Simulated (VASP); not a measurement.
# Co (Im-3m) in VASP: further runs

Co is run at these levels: PBE; tasks: relaxation of cell and atoms, single point.

All numbers are computed with VASP 6.6.1; they aren't measurements. Logs are shortened: lines on timing, memory, paths and dates and some standing lists are left out, and cuts for length are marked.

**1. The cell of the first run**

It takes space group Im-3m (No. 229, cubic). The conventional cell has a = 2.812 Å, b = 2.812 Å, c = 2.812 Å, α = 90.00°, β = 90.00°, γ = 90.00°. Within 3.2 Å of Co (site symmetry m-3m) lie 14 Co at 2.44 to 2.81 Å.

This isn't the form of Co at room conditions, which is hcp.

**2. Relaxation of cell and atoms, PBE, collinear spin, ferromagnetic start**

Input file INCAR:

```
PREC = Accurate ; ENCUT = 600
EDIFF = 1E-6 ; ISMEAR = -1
SIGMA = 0.08 ; LREAL = False
LASPH = True ; NELM = 150
ALGO = Normal ; ISIF = 3
LWAVE = False ; LCHARG = False
ISPIN = 2 ; MAGMOM = 2
LORBIT = 11 ; LMAXMIX = 4
GGA = PE ; IBRION = 2
NSW = 100 ; EDIFFG = -0.005
```

Input file KPOINTS:

```
Automatic mesh
0
Gamma
  16 16 16
```

Input file POSCAR:

```
Co
1.0
   -1.4062500000      1.4062500000      1.4062500000
    1.4062500000     -1.4062500000      1.4062500000
    1.4062500000      1.4062500000     -1.4062500000
Co
1
Direct
    0.0000000000      0.0000000000      0.0000000000
```

Potentials or basis: VASP PAW PBE potentials, release 64 (Co).

Command:

```console
$ cat potpaw_PBE.64/Co/POTCAR > POTCAR
$ mpirun -np 1 vasp_std > vasp.out
```

OUTCAR:

```text
PREC = Accurate
   ENCUT = 600
   EDIFF = 1E-6
   ISMEAR = -1
   LREAL = False
   LASPH = True
   NELM = 150
   ISIF = 3
   ISPIN = 2
   LORBIT = 11
   GGA = PE
   IBRION = 2
   NSW = 100
   EDIFFG = -0.005

 ion  position               nearest neighbor table
   1  0.000  0.000  0.000-

  LATTYP: Found a body centered cubic cell.
 ALAT       =     2.8125000000

  Lattice vectors:

 A1 = (  -1.4062500000,   1.4062500000,   1.4062500000)
 A2 = (   1.4062500000,  -1.4062500000,   1.4062500000)
 A3 = (   1.4062500000,   1.4062500000,  -1.4062500000)

Analysis of symmetry for initial positions (statically):
=====================================================================
 Subroutine PRICEL returns:
 Original cell was already a primitive cell.

 Routine SETGRP: Setting up the symmetry group for a
 body centered cubic supercell.

 Subroutine GETGRP returns: Found 48 space group operations
 (whereof 48 operations were pure point group operations)
 out of a pool of 48 trial point group operations.

The static configuration has the point symmetry O_h .

Analysis of symmetry for dynamics (positions and initial velocities):
=====================================================================
 Subroutine PRICEL returns:
 Original cell was already a primitive cell.

 Routine SETGRP: Setting up the symmetry group for a
 body centered cubic supercell.

 Subroutine GETGRP returns: Found 48 space group operations
 (whereof 48 operations were pure point group operations)
 out of a pool of 48 trial point group operations.

The dynamic configuration has the point symmetry O_h .

Analysis of structural, dynamic, and magnetic symmetry:
=====================================================================
 Subroutine PRICEL returns:
 Original cell was already a primitive cell.

 Routine SETGRP: Setting up the symmetry group for a
 body centered cubic supercell.

 Subroutine GETGRP returns: Found 48 space group operations
 (whereof 48 operations were pure point group operations)
 out of a pool of 48 trial point group operations.

The overall configuration has the point symmetry O_h .

 Subroutine INISYM returns: Found 48 space group operations
 (whereof 48 operations are pure point group operations),
 and found     1 'primitive' translations

----------------------------------------------------------------------------------------

                                     Primitive cell

  volume of cell :      11.1237

  direct lattice vectors                    reciprocal lattice vectors
    -1.406250000  1.406250000  1.406250000     0.000000000  0.355555556  0.355555556
     1.406250000 -1.406250000  1.406250000     0.355555556  0.000000000  0.355555556
     1.406250000  1.406250000 -1.406250000     0.355555556  0.355555556  0.000000000

  length of vectors
     2.435696448  2.435696448  2.435696448     0.502831489  0.502831489  0.502831489

  position of ions in fractional coordinates (direct lattice)
     0.000000000  0.000000000  0.000000000

  ion indices of the primitive-cell ions
   primitive index   ion index
                 1           1

----------------------------------------------------------------------------------------

 KPOINTS: Automatic mesh

Automatic generation of k-mesh.
 Grid dimensions read from file:
 generate k-points for:   16   16   16

 Generating k-lattice:

  Cartesian coordinates                     Fractional coordinates (reciprocal lattice)
     0.000000000  0.022222222  0.022222222     0.062500000  0.000000000  0.000000000
     0.022222222  0.000000000  0.022222222     0.000000000  0.062500000  0.000000000
     0.022222222  0.022222222  0.000000000     0.000000000  0.000000000  0.062500000

  Length of vectors
     0.031426968  0.031426968  0.031426968

  Shift w.r.t. Gamma in fractional coordinates (k-lattice)
     0.000000000  0.000000000  0.000000000

 Subroutine IBZKPT returns following result:
 ===========================================

 Found    145 irreducible k-points:

 Following reciprocal coordinates:
            Coordinates               Weight
  0.000000  0.000000  0.000000      1.000000
  0.062500  0.000000  0.000000     12.000000
  0.125000  0.000000  0.000000     12.000000
  0.187500  0.000000  0.000000     12.000000
  0.250000  0.000000  0.000000     12.000000
  0.312500  0.000000  0.000000     12.000000
[... 16 lines left out ...]
  0.187500  0.187500  0.000000     24.000000
  0.250000  0.187500  0.000000     48.000000
 [... further k-points ...]
   k-points           NKPTS =    145   k-points in BZ     NKDIM =    145   number of bands    NBANDS=      9
   number of dos      NEDOS =    301   number of ions     NIONS =      1
   total plane-waves  NPLWV =   8000
   dimension x,y,z NGX =    20 NGY =   20 NGZ =   20
   dimension x,y,z NGXF=    40 NGYF=   40 NGZF=   40
   ions per type =               1
   NGX,Y,Z   is equivalent  to a cutoff of  13.65, 13.65, 13.65 a.u.
   NGXF,Y,Z  is equivalent  to a cutoff of  27.30, 27.30, 27.30 a.u.
 SYSTEM =  unknown system
   PREC   = accura    normal or accurate (medium, high low for compatibility)
   ISTART =      0    job   : 0-new  1-cont  2-samecut
   ICHARG =      2    charge: 1-file 2-atom 10-const
   ISPIN  =      2    spin polarized calculation?
   LNONCOLLINEAR =      F non collinear calculations
   LSORBIT =      F    spin-orbit coupling
   LASPH  =      T    aspherical Exc in radial PAW
   ENCUT  =  600.0 eV  44.10 Ry    6.64 a.u.   4.86  4.86  4.86*2*pi/ulx,y,z
   NELM   =    150;   NELMIN=  2; NELMDL= -5     # of ELM steps
   EDIFF  = 0.1E-05   stopping-criterion for ELM
   LREAL  =      F    real-space projection
   EDIFFG = -.5E-02   stopping-criterion for IOM
   NSW    =    100    number of steps for IOM
   IBRION =      2    ionic relax: 0-MD 1-quasi-New 2-CG
   NFREE  =      1    steps in history (QN), initial steepest desc. (CG)
   ISIF   =      3    stress and relaxation
   ISYM   =      2    0-nonsym 1-usesym 2-fastsym
   POTIM  = 0.5000    time-step for ionic-motion
   TEBEG  =    0.0;   TEEND  =   0.0 temperature during run
   PSTRESS=    0.0 pullay stress
   NELECT =       9.0000    total number of electrons
   NUPDOWN=      -1.0000    fix difference up-down
   EMIN   =  10.00;   EMAX   =-10.00  energy-range for DOS
   EFERMI =   0.00;   METHOD = LEGACY
   ISMEAR =    -1;   SIGMA  =   0.08  broadening in eV -4-tet -1-fermi 0-gaus
   EFERMI_NEDOS =   21; number of points for ismear=-14 and -15
   IALGO  =     38    algorithm
   IMIX   =      4    mixing-type and parameters
     AMIX     =   0.40;   BMIX     =  1.00
     AMIX_MAG =   1.60;   BMIX_MAG =  1.00
  volume/ion in A,a.u.               =      11.12        75.07
  Fermi-wavevector in a.u.,A,eV,Ry     =   1.525480  2.882739 31.661964  2.327089
  Thomas-Fermi vector in A             =   2.633644
   LORBIT       =     11    0 simple, 1 ext, 2 COOP (PROOUT), +10 PAW based schemes
   GGA     = PE    functional components
   LHFCALC =     F    Hartree Fock is set to
   AEXX    =    0.0000 exact exchange contribution
   IVDW    =     0    specifies the selected vdW correction
   LEPSILON=     F    determine dielectric tensor
   LRPA    =     F    only Hartree local field effects (RPA)
 conjugate gradient relaxation of ions
 spin polarized calculation
  energy-cutoff  :      600.00
  volume of cell :       11.12
 maximum number of plane-waves:       384
   NGX =  9   NGY =  9   NGZ =  9

--------------------------------------- Ionic step        1  -------------------------------------------

 number of electron       9.0000001 magnetization       1.7438286

 Free energy of the ion-electron system (eV)
  ---------------------------------------------------
  ext. energy  EPLUGINS =         0.00000000
  ---------------------------------------------------
  free energy    TOTEN  =        -6.96162502 eV

  energy without entropy =       -6.92837606  energy(sigma->0) =       -6.94500054

------------------------ aborting loop because EDIFF is reached ----------------------------------------

  FORCE on cell =-STRESS in cart. coord.  units (eV):
  Direction    XX          YY          ZZ          XY          YZ          ZX
  --------------------------------------------------------------------------------------
  -------------------------------------------------------------------------------------
  Total       -0.1000611     -0.1000611     -0.1000611      0.0000000      0.0000000      0.0000000
  in kB      -14.4121340    -14.4121340    -14.4121340      0.0000000      0.0000000      0.0000000
  external PRESSURE =     -14.4121340 kB  Pullay stress =       0.0000000 kB
[... 55 lines left out ...]
  energy  without entropy=       -6.9284168809  energy(sigma->0) =       -6.94487714

--------------------------------------- Ionic step        3  -------------------------------------------

 number of electron       9.0000002 magnetization       1.7402234

 Free energy of the ion-electron system (eV)
  ---------------------------------------------------
  ext. energy  EPLUGINS =         0.00000000
  ---------------------------------------------------
  free energy    TOTEN  =        -6.96185207 eV

  energy without entropy =       -6.92872096  energy(sigma->0) =       -6.94528651

 E-fermi :  10.3312     XC(G=0): -13.2941

 val. band max:       10.3298090988   @ k =  -0.1875   0.3125   0.0625
 cond. band min:      10.3321223788   @ k =   0.1875   0.1875   0.0625
 fundamental gap:      0.0023132801
 Fermi energy:        10.3312108211

 spin component 1

 k-point     1 :       0.0000    0.0000    0.0000
  band No.  band energies     occupation
      1       1.1689      1.00000
      2       7.3020      1.00000
      3       7.3020      1.00000
      4       7.3020      1.00000
      5       8.3774      1.00000
      6       8.3774      1.00000
      7      35.5228      0.00000
      8      35.5228      0.00000
      9      35.5228      0.00000
[... 265 lines left out ...]
 k-point    24 :       0.2500    0.1875    0.0000
  band No.  band energies     occupation
      1       5.2892      1.00000
      2       6.4906      1.00000
      3       6.9548      1.00000
      4       8.2648      1.00000
      5       8.6755      1.00000
      6      10.4071      0.27926
      7      21.8047      0.00000
      8      23.9722      0.00000
      9      30.1729      0.00000

 [... further k-points ...]

 spin component 2

 k-point     1 :       0.0000    0.0000    0.0000
  band No.  band energies     occupation
      1       1.2143      1.00000
      2       8.8515      1.00000
      3       8.8515      1.00000
      4       8.8515      1.00000
      5      10.6670      0.01482
      6      10.6670      0.01482
      7      35.2838      0.00000
      8      35.2838      0.00000
      9      35.2838      0.00000
[... 304 lines left out ...]
  FREE ENERGIE OF THE ION-ELECTRON SYSTEM (eV)
  ---------------------------------------------------
  free  energy   TOTEN  =        -6.9618520713 eV

  energy  without entropy=       -6.9287209562  energy(sigma->0) =       -6.94528651

 reached required accuracy - stopping structural energy minimisation

 total charge

# of ion       s       p       d       tot
------------------------------------------
    1        0.481   0.516   7.232   8.230

 magnetization (x)

# of ion       s       p       d       tot
------------------------------------------
    1       -0.004  -0.045   1.810   1.760
```

Run time: 28 s. Hardware: 1 thread of Intel Xeon 6975P-C (Granite Rapids), shared host; peak memory 0.16 GiB.

Results:

```
Free energy                                           : -6.9619 eV
Relaxed volume                                        : 11.06 Å³/atom
Relaxed cell                                          : a = 2.431 Å, b = 2.431 Å, c = 2.431 Å, α = 109.47°, β = 109.47°, γ = 109.47°
Space group after relaxing (to 0.1 Å)                 : Im-3m (No. 229)
Energy gained by relaxing                             : 0.2 meV/atom
Ionic steps                                           : 3
Pressure after relaxing                               : 0.0 GPa
Net moment                                            : 1.74 μB per cell
Site moments                                          : Co +1.76 μB
Valence electrons inside the program's atomic spheres : Co 8.23
```

The path:
```tsv
step	energy change (eV)	largest force (eV/Å)	pressure (GPa)	volume (Å³)
1	0.0000	0.0000	-1.44	11.12
2	0.0003	0.0000	1.69	10.96
3	-0.0002	0.0000	-0.01	11.06
```

Final structure:
```
Co
1.0
    -1.40364    1.40364    1.40364
     1.40364   -1.40364    1.40364
     1.40364    1.40364   -1.40364
Co
1
Direct
  0.00000 0.00000 0.00000
```

Levels at points of the mesh, in eV from the Fermi level:
Spin up:
| k point | band 3 | band 4 | band 5 | band 6 | band 7 | band 8 |
| --- | --- | --- | --- | --- | --- | --- |
| (0.00, 0.00, 0.00) | -3.03 | -3.03 | -1.95 | -1.95 | 25.19 | 25.19 |
| (0.50, 0.00, 0.00) | -1.89 | -1.79 | -0.62 | -0.08 | 6.30 | 18.24 |
| (0.50, 0.50, 0.50) | -0.86 | -0.86 | -0.86 | 9.39 | 9.39 | 9.39 |
Spin down:
| k point | band 2 | band 3 | band 4 | band 5 | band 6 | band 7 |
| --- | --- | --- | --- | --- | --- | --- |
| (0.00, 0.00, 0.00) | -1.48 | -1.48 | -1.48 | 0.34 | 0.34 | 24.95 |
| (0.50, 0.00, 0.00) | -2.61 | -0.09 | 0.20 | 0.55 | 1.18 | 7.32 |
| (0.50, 0.50, 0.50) | -3.78 | 0.92 | 0.92 | 0.92 | 9.51 | 9.51 |

**3. Single point, PBE, non-collinear spin, typed start, spin-orbit coupling**

Input file INCAR:

```
  PREC = Accurate
  ENCUT = 520
  EDIFF = 1E-7
  ISMEAR = -1
  SIGMA = 0.08
  LREAL = F
  LASPH = T
  NELM = 150
  ALGO = Normal
  ISIF = 2
  LWAVE = F
  LCHARG = F
  MAGMOM = 0 0 2
  LORBIT = 11
  LSORBIT = T
  GGA_COMPAT = F
  LORBMOM = T
  LMAXMIX = 4
  GGA = PE
  NBANDS = 20
```

Input file KPOINTS:

```
regular mesh
0
Gamma
  16 16 16
```

Input file POSCAR:

```
Co
1.0
   -1.4057930516      1.4057930516      1.4057930516
    1.4057930516     -1.4057930516      1.4057930516
    1.4057930516      1.4057930516     -1.4057930516
Co
1
Direct
    0.0000000000      0.0000000000      0.0000000000
```

Potentials or basis: VASP PAW PBE potentials, release 64 (Co).

Command:

```console
$ cat potpaw_PBE.64/Co/POTCAR > POTCAR
$ mpirun -np 1 vasp_ncl > vasp.out
```

It took 4.2 min on 1 thread of Intel Xeon 6975P-C (Granite Rapids), shared host; peak memory 0.29 GiB.

The run converged. Its results:

| Quantity | Value |
| --- | --- |
| Free energy | -6.9702 eV |
| Pressure | -0.8 GPa |
| Net moment | 1.74 μB per cell |
| Valence electrons inside the program's atomic spheres | Co 8.22 |

Moments on the atoms (μB; x, y, z):
```
Co  0.00 0.00 1.76
```
